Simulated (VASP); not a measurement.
# YMg2CdSe (Amm2) in VASP: single point with PBE

Aim: the single point of YMg2CdSe with PBE.

All numbers are computed with VASP 6.6.1; they aren't measurements. Logs are shortened: lines on timing, memory, paths and dates and some standing lists are left out, and cuts for length are marked.

### 1 The cell of the first run

Symmetry: Amm2, No. 38, orthorhombic system. Conventional cell: a = 8.213 Å, b = 5.526 Å, c = 5.547 Å, α = 90.00°, β = 90.00°, γ = 90.00°. Within 4.2 Å of Y (site symmetry mm2) lie 4 Se at 2.76 to 2.78 Å and 8 Mg at 3.72 to 3.96 Å and 4 Y at 3.91 Å and 2 Cd at 4.11 Å. Within 3.5 Å of Mg (site symmetry m) lie 1 Se at 2.66 Å and 1 Mg at 2.90 Å and 4 Cd at 3.12 to 3.14 Å. Cd (site symmetry mm2) has 8 Mg at 3.12 to 3.14 Å and 4 Cd at 3.91 Å and 2 Y at 4.11 Å within 4.2 Å. Within 3.5 Å of Se (site symmetry mm2) lie 2 Mg at 2.66 Å and 4 Y at 2.76 to 2.78 Å.

The cell was generated, and may not be a known phase.

### 2 Single point, PBE

INCAR reads:

```
SYSTEM = YMg2CdSe
  PREC = Accurate
  ENCUT = 600
  EDIFF = 1E-6
  ISMEAR = 0
  SIGMA = 0.1
  LREAL = .FALSE.
  LASPH = .TRUE.
  NELM = 120
  ALGO = Normal
  ISIF = 2
  LWAVE = .FALSE.
  LCHARG = .TRUE.
  GGA = PE
  LELF = .TRUE.
  LVHAR = .TRUE.
  NBANDS = 24
  GGA_COMPAT = .FALSE.
```

KPOINTS reads:

```
Automatic mesh
0
G
  2 4 4
  0 0 0
```

POSCAR reads:

```
YMg2CdSe
1.0
    8.2129616335      0.0000000000      0.0000000000
    0.0000000000      2.7627840350      2.7734214157
    0.0000000000     -2.7627840350      2.7734214157
Y Mg Cd Se
1 2 1 1
Direct
    0.0000000000      0.7758337948      0.7758337948
    0.6764998283      0.2461210534      0.2461210534
    0.3235001717      0.2461210534      0.2461210534
    0.5000000000      0.7488396731      0.7488396731
    0.0000000000      0.2775056653      0.2775056653
```

Potentials or basis: VASP PAW PBE potentials, release 64 (Y_sv, Mg, Cd, Se).

Command:

```sh
$ cat potpaw_PBE.64/Y_sv/POTCAR potpaw_PBE.64/Mg/POTCAR potpaw_PBE.64/Cd/POTCAR potpaw_PBE.64/Se/POTCAR > POTCAR
$ mpirun -np 1 vasp_std > vasp.out
```

OUTCAR:

```text
SYSTEM = YMg2CdSe
   PREC = Accurate
   ENCUT = 600
   EDIFF = 1E-6
   ISMEAR = 0
   LREAL = .FALSE.
   LASPH = .TRUE.
   NELM = 120
   ISIF = 2
   GGA = PE

 ion  position               nearest neighbor table
   1  0.000  0.776  0.776-   5 2.76   5 2.76   5 2.76   5 2.78   3 3.72   2 3.72   2 3.84   3 3.84
                             2 3.84   3 3.84   2 3.96   3 3.96
   2  0.676  0.246  0.246-   5 2.66   3 2.90   4 3.12   4 3.12   4 3.12   4 3.14   1 3.72   1 3.84
                             1 3.84   1 3.96
   3  0.324  0.246  0.246-   5 2.66   2 2.90   4 3.12   4 3.12   4 3.12   4 3.14   1 3.72   1 3.84
                             1 3.84   1 3.96
   4  0.500  0.749  0.749-   2 3.12   3 3.12   2 3.12   3 3.12   2 3.12   3 3.12   2 3.14   3 3.14

   5  0.000  0.278  0.278-   2 2.66   3 2.66   1 2.76   1 2.76   1 2.76   1 2.78

  LATTYP: Found a base centered orthorhombic cell.
 ALAT       =     5.5255680700
 B/A-ratio  =     1.0038502397
 C/A-ratio  =     1.4863560686

  Lattice vectors:

 A1 = (   0.0000000000,   2.7627840350,  -2.7734214157)
 A2 = (   0.0000000000,   2.7627840350,   2.7734214157)
 A3 = (   8.2129616335,   0.0000000000,   0.0000000000)

Analysis of symmetry for initial positions (statically):
=====================================================================
 Subroutine PRICEL returns:
 Original cell was already a primitive cell.

 Routine SETGRP: Setting up the symmetry group for a
 base centered orthorhombic supercell.

 Subroutine GETGRP returns: Found  4 space group operations
 (whereof  4 operations were pure point group operations)
 out of a pool of  8 trial point group operations.

The static configuration has the point symmetry C_2v.

Analysis of symmetry for dynamics (positions and initial velocities):
=====================================================================
 Subroutine PRICEL returns:
 Original cell was already a primitive cell.

 Routine SETGRP: Setting up the symmetry group for a
 base centered orthorhombic supercell.

 Subroutine GETGRP returns: Found  4 space group operations
 (whereof  4 operations were pure point group operations)
 out of a pool of  8 trial point group operations.

The dynamic configuration has the point symmetry C_2v.

 Subroutine INISYM returns: Found  4 space group operations
 (whereof  4 operations are pure point group operations),
 and found     1 'primitive' translations

----------------------------------------------------------------------------------------

                                     Primitive cell

  volume of cell :     125.8614

  direct lattice vectors                    reciprocal lattice vectors
     8.212961634  0.000000000  0.000000000     0.121758757  0.000000000  0.000000000
     0.000000000  2.762784035  2.773421416     0.000000000  0.180976867  0.180282736
     0.000000000 -2.762784035  2.773421416     0.000000000 -0.180976867  0.180282736

  length of vectors
     8.212961634  3.914695642  3.914695642     0.121758757  0.255449587  0.255449587

  position of ions in fractional coordinates (direct lattice)
     0.000000000  0.775833795  0.775833795
     0.676499828  0.246121053  0.246121053
     0.323500172  0.246121053  0.246121053
     0.500000000  0.748839673  0.748839673
     0.000000000  0.277505665  0.277505665

  ion indices of the primitive-cell ions
   primitive index   ion index
                 1           1
                 2           2
                 3           3
                 4           4
                 5           5

----------------------------------------------------------------------------------------

 KPOINTS: Automatic mesh

Automatic generation of k-mesh.
 Grid dimensions read from file:
 generate k-points for:    2    4    4

 Generating k-lattice:

  Cartesian coordinates                     Fractional coordinates (reciprocal lattice)
     0.060879379  0.000000000  0.000000000     0.500000000  0.000000000  0.000000000
     0.000000000  0.045244217  0.045070684     0.000000000  0.250000000  0.000000000
     0.000000000 -0.045244217  0.045070684     0.000000000  0.000000000  0.250000000

  Length of vectors
     0.060879379  0.063862397  0.063862397

  Shift w.r.t. Gamma in fractional coordinates (k-lattice)
     0.000000000  0.000000000  0.000000000

 Subroutine IBZKPT returns following result:
 ===========================================

 Found     14 irreducible k-points:

 Following reciprocal coordinates:
            Coordinates               Weight
  0.000000  0.000000  0.000000      1.000000
  0.500000  0.000000  0.000000      1.000000
  0.000000  0.250000  0.000000      4.000000
  0.500000  0.250000  0.000000      4.000000
  0.000000  0.500000  0.000000      2.000000
  0.500000  0.500000  0.000000      2.000000
  0.000000  0.250000  0.250000      2.000000
  0.500000  0.250000  0.250000      2.000000
  0.000000  0.500000  0.250000      4.000000
  0.500000  0.500000  0.250000      4.000000
  0.000000 -0.250000  0.250000      2.000000
  0.500000 -0.250000  0.250000      2.000000
  0.000000  0.500000  0.500000      1.000000
  0.500000  0.500000  0.500000      1.000000
   k-points           NKPTS =     14   k-points in BZ     NKDIM =     14   number of bands    NBANDS=     24
   number of dos      NEDOS =    301   number of ions     NIONS =      5
   total plane-waves  NPLWV =  71680
   dimension x,y,z NGX =    70 NGY =   32 NGZ =   32
   dimension x,y,z NGXF=   140 NGYF=   64 NGZF=   64
   ions per type =               1   2   1   1
   NGX,Y,Z   is equivalent  to a cutoff of  14.17, 13.59, 13.59 a.u.
   NGXF,Y,Z  is equivalent  to a cutoff of  28.34, 27.18, 27.18 a.u.
 SYSTEM =  YMg2CdSe
   PREC   = accura    normal or accurate (medium, high low for compatibility)
   ISTART =      0    job   : 0-new  1-cont  2-samecut
   ICHARG =      2    charge: 1-file 2-atom 10-const
   ISPIN  =      1    spin polarized calculation?
   LNONCOLLINEAR =      F non collinear calculations
   LSORBIT =      F    spin-orbit coupling
   LASPH  =      T    aspherical Exc in radial PAW
   ENCUT  =  600.0 eV  44.10 Ry    6.64 a.u.  16.40  7.82  7.82*2*pi/ulx,y,z
   NELM   =    120;   NELMIN=  2; NELMDL= -5     # of ELM steps
   EDIFF  = 0.1E-05   stopping-criterion for ELM
   LREAL  =      F    real-space projection
   EDIFFG = 0.1E-04   stopping-criterion for IOM
   NSW    =      0    number of steps for IOM
   IBRION =     -1    ionic relax: 0-MD 1-quasi-New 2-CG
   NFREE  =      0    steps in history (QN), initial steepest desc. (CG)
   ISIF   =      2    stress and relaxation
   ISYM   =      2    0-nonsym 1-usesym 2-fastsym
   POTIM  = 0.5000    time-step for ionic-motion
   TEBEG  =    0.0;   TEEND  =   0.0 temperature during run
   PSTRESS=    0.0 pullay stress
   NELECT =      33.0000    total number of electrons
   NUPDOWN=      -1.0000    fix difference up-down
   EMIN   =  10.00;   EMAX   =-10.00  energy-range for DOS
   EFERMI =   0.00;   METHOD = LEGACY
   ISMEAR =     0;   SIGMA  =   0.10  broadening in eV -4-tet -1-fermi 0-gaus
   EFERMI_NEDOS =   21; number of points for ismear=-14 and -15
   IALGO  =     38    algorithm
   IMIX   =      4    mixing-type and parameters
     AMIX     =   0.40;   BMIX     =  1.00
     AMIX_MAG =   1.60;   BMIX_MAG =  1.00
  volume/ion in A,a.u.               =      25.17       169.87
  Fermi-wavevector in a.u.,A,eV,Ry     =   1.047809  1.980071 14.937874  1.097903
  Thomas-Fermi vector in A             =   2.182704
   LORBIT       =      0    0 simple, 1 ext, 2 COOP (PROOUT), +10 PAW based schemes
   GGA     = PE    functional components
   LHFCALC =     F    Hartree Fock is set to
   AEXX    =    0.0000 exact exchange contribution
   IVDW    =     0    specifies the selected vdW correction
   LEPSILON=     F    determine dielectric tensor
   LRPA    =     F    only Hartree local field effects (RPA)
 non-spin polarized calculation
 Gauss-broadening in eV      SIGMA  =   0.10
  energy-cutoff  :      600.00
  volume of cell :      125.86
 maximum number of plane-waves:      4234
 NGX is ok and might be reduce to    70

 number of electron      33.0000003 magnetization

 Free energy of the ion-electron system (eV)
  ---------------------------------------------------
  ext. energy  EPLUGINS =         0.00000000
  ---------------------------------------------------
  free energy    TOTEN  =       -16.10162912 eV

  energy without entropy =      -16.07608222  energy(sigma->0) =      -16.08885567

 E-fermi :   3.3839     XC(G=0):  -9.2612

 val. band max:        3.3638306102   @ k =   0.0000   0.2500   0.2500
 cond. band min:       3.4234838454   @ k =   0.5000  -0.2500   0.2500
 fundamental gap:      0.0596532352
 Fermi energy:         3.3838933532

 k-point     1 :       0.0000    0.0000    0.0000
  band No.  band energies     occupation
      1     -40.2097      2.00000
      2     -20.2436      2.00000
      3     -20.2389      2.00000
      4     -20.1719      2.00000
      5     -11.6399      2.00000
      6      -5.3099      2.00000
[... 16 lines left out ...]
     23       6.3450      0.00000
     24       7.4843      0.00000

 k-point     2 :       0.5000    0.0000    0.0000
  band No.  band energies     occupation
      1     -40.2097      2.00000
      2     -20.2436      2.00000
      3     -20.2388      2.00000
      4     -20.1720      2.00000
      5     -11.6391      2.00000
      6      -5.3099      2.00000
[... 16 lines left out ...]
     23       6.7012      0.00000
     24       6.7396      0.00000

 k-point     3 :       0.0000    0.2500    0.0000
  band No.  band energies     occupation
      1     -40.2051      2.00000
      2     -20.3636      2.00000
      3     -20.2240      2.00000
      4     -20.1635      2.00000
      5     -11.2674      2.00000
      6      -5.2644      2.00000
[... 16 lines left out ...]
     23       7.1769      0.00000
     24       7.1856      0.00000
[... 244 lines left out ...]
 k-point    13 :       0.0000    0.5000    0.5000
  band No.  band energies     occupation
      1     -40.1916      2.00000
      2     -20.3915      2.00000
      3     -20.3880      2.00000
      4     -20.1412      2.00000
      5     -11.2656      2.00000
      6      -5.4140      2.00000
[... 16 lines left out ...]
     23       6.5860      0.00000
     24       6.9301      0.00000

 k-point    14 :       0.5000    0.5000    0.5000
  band No.  band energies     occupation
      1     -40.1916      2.00000
      2     -20.3915      2.00000
      3     -20.3880      2.00000
      4     -20.1412      2.00000
      5     -11.2654      2.00000
      6      -5.4163      2.00000
[... 16 lines left out ...]
     23       5.8243      0.00000
     24       6.0965      0.00000

------------------------ aborting loop because EDIFF is reached ----------------------------------------

  FORCE on cell =-STRESS in cart. coord.  units (eV):
  Direction    XX          YY          ZZ          XY          YZ          ZX
  --------------------------------------------------------------------------------------
  -------------------------------------------------------------------------------------
  Total       -0.1043488      1.0408729      0.9453043      0.0000000      0.0000000      0.0000000
  in kB       -1.3283288     13.2499948     12.0334352      0.0000000      0.0000000      0.0000000
  external PRESSURE =       7.9850338 kB  Pullay stress =       0.0000000 kB

 VOLUME and BASIS-vectors are now :
 -----------------------------------------------------------------------------
  energy-cutoff  :      600.00
  volume of cell :      125.86
      direct lattice vectors                 reciprocal lattice vectors
     8.212961634  0.000000000  0.000000000     0.121758757  0.000000000  0.000000000
     0.000000000  2.762784035  2.773421416     0.000000000  0.180976867  0.180282736
     0.000000000 -2.762784035  2.773421416     0.000000000 -0.180976867  0.180282736

 POSITION                                       TOTAL-FORCE (eV/Angst)
 -----------------------------------------------------------------------------------
      0.00000      0.00000      4.30343         0.000000      0.000000      0.029375
      5.55607      0.00000      1.36519        -0.143937      0.000000      0.020806
      2.65689      0.00000      1.36519         0.143937      0.000000      0.020806
      4.10648      0.00000      4.15370         0.000000      0.000000     -0.022170
      0.00000      0.00000      1.53928         0.000000      0.000000     -0.048818
 -----------------------------------------------------------------------------------
    total drift:                                0.000000      0.000000      0.000288

  FREE ENERGIE OF THE ION-ELECTRON SYSTEM (eV)
  ---------------------------------------------------
  free  energy   TOTEN  =       -16.1016291159 eV

  energy  without entropy=      -16.0760822167  energy(sigma->0) =      -16.08885567
```

Wall time 62 s (1 thread of Intel Xeon (Emerald Rapids), shared host); peak memory 0.31 GiB.

What came out:

```yaml
Free_energy: -16.1016 eV
Pressure: 0.8 GPa
Largest_force: 0.145 eV/Å
Band_gap_on_the_k_mesh: zero (an odd number of electrons rules out a gap without spin polarisation)
```

Forces on the atoms (eV/Å):
```
Y    0.000  0.000  0.029
Mg  -0.144  0.000  0.021
Mg   0.144  0.000  0.021
Cd   0.000  0.000 -0.022
Se   0.000  0.000 -0.049
```

Stress tensor (GPa, compression positive):
```
-0.13  0.00  0.00
 0.00  1.32  0.00
 0.00  0.00  1.20
```

Caveat: the k points lie up to 0.40 Å⁻¹ apart, too coarse for converged energies and pressures of a metal.

The gap in the log of VASP goes by the Fermi energy; the results here count the filled bands.